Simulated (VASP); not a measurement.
# Mg3Zn2O3 (P3m1) in VASP: single point with PBE

Aim: the single point of Mg3Zn2O3 with PBE.

Everything below comes from runs of VASP 6.6.1. Logs are shortened: lines on timing, memory, paths and dates and some standing lists are left out, and cuts for length are marked.

## (1) The cell of the first run

It takes space group P3m1 (No. 156, trigonal). Conventional cell: a = 3.032 Å, b = 3.032 Å, c = 11.754 Å, α = 90.00°, β = 90.00°, γ = 120.00°. Within 2.9 Å of Mg (site symmetry 3m) lie 3 O at 2.12 Å and 3 Zn at 2.83 Å. Within 2.8 Å of Mg (site symmetry 3m) lie 6 O at 2.09 to 2.17 Å. Within 2.8 Å of Mg (site symmetry 3m) lie 6 O at 2.11 to 2.16 Å. Zn (site symmetry 3m) has 3 O at 2.23 Å and 9 Zn at 2.72 to 3.03 Å and 3 Mg at 3.07 Å within 3.1 Å. Zn (site symmetry 3m) has 9 Zn at 2.72 to 3.03 Å and 3 Mg at 2.83 Å and 1 O at 3.46 Å within 3.6 Å. Within 2.8 Å of O (site symmetry 3m) lie 3 Mg at 2.09 Å and 3 Zn at 2.23 Å. Within 2.8 Å of O (site symmetry 3m) lie 6 Mg at 2.12 to 2.16 Å. O (site symmetry 3m) has 6 Mg at 2.11 to 2.17 Å within 2.8 Å.

## (2) Single point, PBE

INCAR reads:

```
PREC = Accurate ; ENCUT = 600
EDIFF = 1E-6 ; ISMEAR = 0
SIGMA = 0.1 ; LREAL = False
LASPH = True ; NELM = 120
ALGO = Normal ; ISIF = 2
LWAVE = False ; LCHARG = False
GGA = PE ; NBANDS = 34
GGA_COMPAT = False
```

KPOINTS reads:

```
Automatic mesh
0
Gamma
  6 6 2
```

POSCAR reads:

```
Mg3Zn2O3
1.0
    3.0316965595      0.0000000000      0.0000000000
   -1.5158482797      2.6255262371      0.0000000000
    0.0000000000      0.0000000000     11.7539096972
Mg Zn O
3 2 3
Direct
    0.0000000000      0.0000000000      0.9893582625
    0.6666666667      0.3333333333      0.4085036029
    0.3333333333      0.6666666667      0.1994389188
    0.0000000000      0.0000000000      0.6230653796
    0.3333333333      0.6666666667      0.7997144512
    0.3333333333      0.6666666667      0.5051343906
    0.6666666667      0.3333333333      0.0911427194
    0.0000000000      0.0000000000      0.2996422751
```

Potentials or basis: VASP PAW PBE potentials, release 64 (Mg, Zn, O).

Command:

```bash
cat potpaw_PBE.64/Mg/POTCAR potpaw_PBE.64/Zn/POTCAR potpaw_PBE.64/O/POTCAR > POTCAR
mpirun -np 1 vasp_std > vasp.out
```

OUTCAR:

```text
PREC = Accurate
   ENCUT = 600
   EDIFF = 1E-6
   ISMEAR = 0
   LREAL = False
   LASPH = True
   NELM = 120
   ISIF = 2
   GGA = PE

 ion  position               nearest neighbor table
   1  0.000  0.000  0.989-   7 2.12   7 2.12   7 2.12   5 2.83   5 2.83   5 2.83   3 3.03   3 3.03
                             3 3.03
   2  0.667  0.333  0.409-   6 2.09   6 2.09   6 2.09   8 2.17   8 2.17   8 2.17   3 3.02   3 3.02
                             3 3.02   4 3.07   4 3.07   4 3.07
   3  0.333  0.667  0.199-   8 2.11   8 2.11   8 2.11   7 2.16   7 2.16   7 2.16   2 3.02   2 3.02
                             2 3.02   1 3.03   1 3.03   1 3.03
   4  0.000  0.000  0.623-   6 2.23   6 2.23   6 2.23   5 2.72   5 2.72   5 2.72   2 3.07   2 3.07
                             2 3.07
   5  0.333  0.667  0.800-   4 2.72   4 2.72   4 2.72   1 2.83   1 2.83   1 2.83
   6  0.333  0.667  0.505-   2 2.09   2 2.09   2 2.09   4 2.23   4 2.23   4 2.23
   7  0.667  0.333  0.091-   1 2.12   1 2.12   1 2.12   3 2.16   3 2.16   3 2.16
   8  0.000  0.000  0.300-   3 2.11   3 2.11   3 2.11   2 2.17   2 2.17   2 2.17

  LATTYP: Found a hexagonal cell.
 ALAT       =     3.0316965595
 C/A-ratio  =     3.8770073015

  Lattice vectors:

 A1 = (   3.0316965595,   0.0000000000,   0.0000000000)
 A2 = (  -1.5158482797,   2.6255262371,   0.0000000000)
 A3 = (   0.0000000000,   0.0000000000,  11.7539096972)

Analysis of symmetry for initial positions (statically):
=====================================================================
 Subroutine PRICEL returns:
 Original cell was already a primitive cell.

 Routine SETGRP: Setting up the symmetry group for a
 hexagonal supercell.

 Subroutine GETGRP returns: Found  6 space group operations
 (whereof  6 operations were pure point group operations)
 out of a pool of 24 trial point group operations.

The static configuration has the point symmetry C_3v.

Analysis of symmetry for dynamics (positions and initial velocities):
=====================================================================
 Subroutine PRICEL returns:
 Original cell was already a primitive cell.

 Routine SETGRP: Setting up the symmetry group for a
 hexagonal supercell.

 Subroutine GETGRP returns: Found  6 space group operations
 (whereof  6 operations were pure point group operations)
 out of a pool of 24 trial point group operations.

The dynamic configuration has the point symmetry C_3v.

 Subroutine INISYM returns: Found  6 space group operations
 (whereof  6 operations are pure point group operations),
 and found     1 'primitive' translations

----------------------------------------------------------------------------------------

                                     Primitive cell

  volume of cell :      93.5588

  direct lattice vectors                    reciprocal lattice vectors
     3.031696559  0.000000000  0.000000000     0.329848314  0.190438013  0.000000000
    -1.515848280  2.625526237  0.000000000     0.000000000  0.380876026  0.000000000
     0.000000000  0.000000000 11.753909697     0.000000000  0.000000000  0.085078074

  length of vectors
     3.031696559  3.031696559 11.753909697     0.380876026  0.380876026  0.085078074

  position of ions in fractional coordinates (direct lattice)
     0.000000000  0.000000000  0.989358262
     0.666666667  0.333333333  0.408503603
     0.333333333  0.666666667  0.199438919
     0.000000000  0.000000000  0.623065380
     0.333333333  0.666666667  0.799714451
     0.333333333  0.666666667  0.505134391
     0.666666667  0.333333333  0.091142719
     0.000000000  0.000000000  0.299642275

  ion indices of the primitive-cell ions
   primitive index   ion index
                 1           1
                 2           2
                 3           3
                 4           4
                 5           5
                 6           6
                 7           7
                 8           8

----------------------------------------------------------------------------------------

 KPOINTS: Automatic mesh

Automatic generation of k-mesh.
 Grid dimensions read from file:
 generate k-points for:    6    6    2

 Generating k-lattice:

  Cartesian coordinates                     Fractional coordinates (reciprocal lattice)
     0.054974719  0.031739669  0.000000000     0.166666667  0.000000000  0.000000000
     0.000000000  0.063479338  0.000000000     0.000000000  0.166666667  0.000000000
     0.000000000  0.000000000  0.042539037     0.000000000  0.000000000  0.500000000

  Length of vectors
     0.063479338  0.063479338  0.042539037

  Shift w.r.t. Gamma in fractional coordinates (k-lattice)
     0.000000000  0.000000000  0.000000000

 Subroutine IBZKPT returns following result:
 ===========================================

 Found     14 irreducible k-points:

 Following reciprocal coordinates:
            Coordinates               Weight
  0.000000  0.000000  0.000000      1.000000
  0.166667  0.000000  0.000000      6.000000
  0.333333  0.000000  0.000000      6.000000
  0.500000  0.000000  0.000000      3.000000
  0.166667  0.166667  0.000000      6.000000
  0.333333  0.166667  0.000000     12.000000
  0.333333  0.333333  0.000000      2.000000
  0.000000  0.000000  0.500000      1.000000
  0.166667  0.000000  0.500000      6.000000
  0.333333  0.000000  0.500000      6.000000
  0.500000  0.000000  0.500000      3.000000
  0.166667  0.166667  0.500000      6.000000
  0.333333  0.166667  0.500000     12.000000
  0.333333  0.333333  0.500000      2.000000
   k-points           NKPTS =     14   k-points in BZ     NKDIM =     14   number of bands    NBANDS=     34
   number of dos      NEDOS =    301   number of ions     NIONS =      8
   total plane-waves  NPLWV =  55296
   dimension x,y,z NGX =    24 NGY =   24 NGZ =   96
   dimension x,y,z NGXF=    48 NGYF=   48 NGZF=  192
   ions per type =               3   2   3
   NGX,Y,Z   is equivalent  to a cutoff of  13.16, 13.16, 13.58 a.u.
   NGXF,Y,Z  is equivalent  to a cutoff of  26.32, 26.32, 27.16 a.u.
 SYSTEM =  unknown system
   PREC   = accura    normal or accurate (medium, high low for compatibility)
   ISTART =      0    job   : 0-new  1-cont  2-samecut
   ICHARG =      2    charge: 1-file 2-atom 10-const
   ISPIN  =      1    spin polarized calculation?
   LNONCOLLINEAR =      F non collinear calculations
   LSORBIT =      F    spin-orbit coupling
   LASPH  =      T    aspherical Exc in radial PAW
   ENCUT  =  600.0 eV  44.10 Ry    6.64 a.u.   6.06  6.06 23.48*2*pi/ulx,y,z
   NELM   =    120;   NELMIN=  2; NELMDL= -5     # of ELM steps
   EDIFF  = 0.1E-05   stopping-criterion for ELM
   LREAL  =      F    real-space projection
   EDIFFG = 0.1E-04   stopping-criterion for IOM
   NSW    =      0    number of steps for IOM
   IBRION =     -1    ionic relax: 0-MD 1-quasi-New 2-CG
   NFREE  =      0    steps in history (QN), initial steepest desc. (CG)
   ISIF   =      2    stress and relaxation
   ISYM   =      2    0-nonsym 1-usesym 2-fastsym
   POTIM  = 0.5000    time-step for ionic-motion
   TEBEG  =    0.0;   TEEND  =   0.0 temperature during run
   PSTRESS=    0.0 pullay stress
   NELECT =      48.0000    total number of electrons
   NUPDOWN=      -1.0000    fix difference up-down
   EMIN   =  10.00;   EMAX   =-10.00  energy-range for DOS
   EFERMI =   0.00;   METHOD = LEGACY
   ISMEAR =     0;   SIGMA  =   0.10  broadening in eV -4-tet -1-fermi 0-gaus
   EFERMI_NEDOS =   21; number of points for ismear=-14 and -15
   IALGO  =     38    algorithm
   IMIX   =      4    mixing-type and parameters
     AMIX     =   0.40;   BMIX     =  1.00
     AMIX_MAG =   1.60;   BMIX_MAG =  1.00
  volume/ion in A,a.u.               =      11.69        78.92
  Fermi-wavevector in a.u.,A,eV,Ry     =   1.310571  2.476619 23.369304  1.717595
  Thomas-Fermi vector in A             =   2.441092
   LORBIT       =      0    0 simple, 1 ext, 2 COOP (PROOUT), +10 PAW based schemes
   GGA     = PE    functional components
   LHFCALC =     F    Hartree Fock is set to
   AEXX    =    0.0000 exact exchange contribution
   IVDW    =     0    specifies the selected vdW correction
   LEPSILON=     F    determine dielectric tensor
   LRPA    =     F    only Hartree local field effects (RPA)
 non-spin polarized calculation
 Gauss-broadening in eV      SIGMA  =   0.10
  energy-cutoff  :      600.00
  volume of cell :       93.56
 maximum number of plane-waves:      3162
   NGX = 13   NGY = 13   NGZ = 47

 number of electron      48.0000026 magnetization

 Free energy of the ion-electron system (eV)
  ---------------------------------------------------
  ext. energy  EPLUGINS =         0.00000000
  ---------------------------------------------------
  free energy    TOTEN  =       -35.89319963 eV

  energy without entropy =      -35.89311393  energy(sigma->0) =      -35.89315678

 E-fermi :   4.6523     XC(G=0): -10.8691

 val. band max:        4.4076444087   @ k =   0.3333   0.1667   0.0000
 cond. band min:       4.8538472030   @ k =   0.3333   0.3333   0.0000
 fundamental gap:      0.4462027944
 Fermi energy:         4.6522684835

 k-point     1 :       0.0000    0.0000    0.0000
  band No.  band energies     occupation
      1     -15.4121      2.00000
      2     -15.0429      2.00000
      3     -14.4926      2.00000
      4      -4.1399      2.00000
      5      -3.3502      2.00000
      6      -2.8402      2.00000
[... 26 lines left out ...]
     33      16.1497      0.00000
     34      16.7573      0.00000

 k-point     2 :       0.1667    0.0000    0.0000
  band No.  band energies     occupation
      1     -15.2011      2.00000
      2     -14.8669      2.00000
      3     -14.3765      2.00000
      4      -3.6629      2.00000
      5      -3.1701      2.00000
      6      -2.8901      2.00000
[... 26 lines left out ...]
     33      14.3163      0.00000
     34      14.7498      0.00000
[... 405 lines left out ...]
     33      12.4305      0.00000
     34      12.8165      0.00000

 k-point    14 :       0.3333    0.3333    0.5000
  band No.  band energies     occupation
      1     -14.3550      2.00000
      2     -14.0730      2.00000
      3     -14.0554      2.00000
      4      -3.2416      2.00000
      5      -2.9983      2.00000
      6      -2.9830      2.00000
[... 26 lines left out ...]
     33      12.7752      0.00000
     34      12.7995      0.00000

------------------------ aborting loop because EDIFF is reached ----------------------------------------

  FORCE on cell =-STRESS in cart. coord.  units (eV):
  Direction    XX          YY          ZZ          XY          YZ          ZX
  --------------------------------------------------------------------------------------
  -------------------------------------------------------------------------------------
  Total       -0.3199706     -0.3199706     -0.2608126     -0.0000000      0.0000000      0.0000000
  in kB       -5.4794406     -5.4794406     -4.4663705     -0.0000000      0.0000000      0.0000000
  external PRESSURE =      -5.1417506 kB  Pullay stress =       0.0000000 kB

 VOLUME and BASIS-vectors are now :
 -----------------------------------------------------------------------------
  energy-cutoff  :      600.00
  volume of cell :       93.56
      direct lattice vectors                 reciprocal lattice vectors
     3.031696559  0.000000000  0.000000000     0.329848314  0.190438013  0.000000000
    -1.515848280  2.625526237  0.000000000     0.000000000  0.380876026  0.000000000
     0.000000000  0.000000000 11.753909697     0.000000000  0.000000000  0.085078074

 POSITION                                       TOTAL-FORCE (eV/Angst)
 -----------------------------------------------------------------------------------
      0.00000      0.00000     11.62883         0.000000      0.000000      0.012689
      1.51585      0.87518      4.80151         0.000000      0.000000     -0.036348
     -0.00000      1.75035      2.34419         0.000000      0.000000      0.013010
      0.00000      0.00000      7.32345        -0.000000      0.000000      0.036672
     -0.00000      1.75035      9.39977        -0.000000     -0.000000      0.018806
     -0.00000      1.75035      5.93730         0.000000      0.000000     -0.070666
      1.51585      0.87518      1.07128         0.000000      0.000000      0.043541
      0.00000      0.00000      3.52197        -0.000000      0.000000     -0.017703
 -----------------------------------------------------------------------------------
    total drift:                               -0.000000     -0.000000      0.000200

  FREE ENERGIE OF THE ION-ELECTRON SYSTEM (eV)
  ---------------------------------------------------
  free  energy   TOTEN  =       -35.8931996269 eV

  energy  without entropy=      -35.8931139302  energy(sigma->0) =      -35.89315678
```

It took 69 s on 1 thread of Intel Xeon 8481C, shared host; peak memory 0.25 GiB.

Results:

```
Free energy            : -35.8932 eV
Pressure               : -0.5 GPa
Largest force          : 0.071 eV/Å
Band gap on the k mesh : 0.45 eV (least direct gap 0.68 eV)
```

Forces in eV/Å, atoms in the order of the input:
```
Mg   0.000  0.000  0.013
Mg   0.000  0.000 -0.036
Mg   0.000  0.000  0.013
Zn   0.000  0.000  0.037
Zn   0.000  0.000  0.019
O    0.000  0.000 -0.071
O    0.000  0.000  0.044
O    0.000  0.000 -0.018
```

Levels at points of the mesh, in eV from the valence-band top:
| k point | band 20 | band 21 | band 22 | band 23 | band 24 | band 25 | band 26 | band 27 | band 28 | band 29 |
| --- | --- | --- | --- | --- | --- | --- | --- | --- | --- | --- |
| (0.00, 0.00, 0.00) | -3.15 | -3.15 | -2.75 | -2.75 | -2.35 | 0.62 | 3.17 | 3.79 | 5.63 | 8.79 |
| (0.50, 0.00, 0.00) | -4.06 | -3.78 | -3.34 | -2.26 | -1.55 | 0.66 | 1.93 | 4.82 | 5.42 | 6.02 |
| (0.00, 0.00, 0.50) | -3.15 | -3.15 | -3.06 | -2.75 | -2.75 | 1.30 | 2.19 | 4.30 | 5.70 | 8.69 |
| (0.50, 0.00, 0.50) | -4.00 | -3.78 | -3.34 | -2.23 | -1.62 | 0.72 | 1.94 | 4.48 | 5.59 | 6.33 |
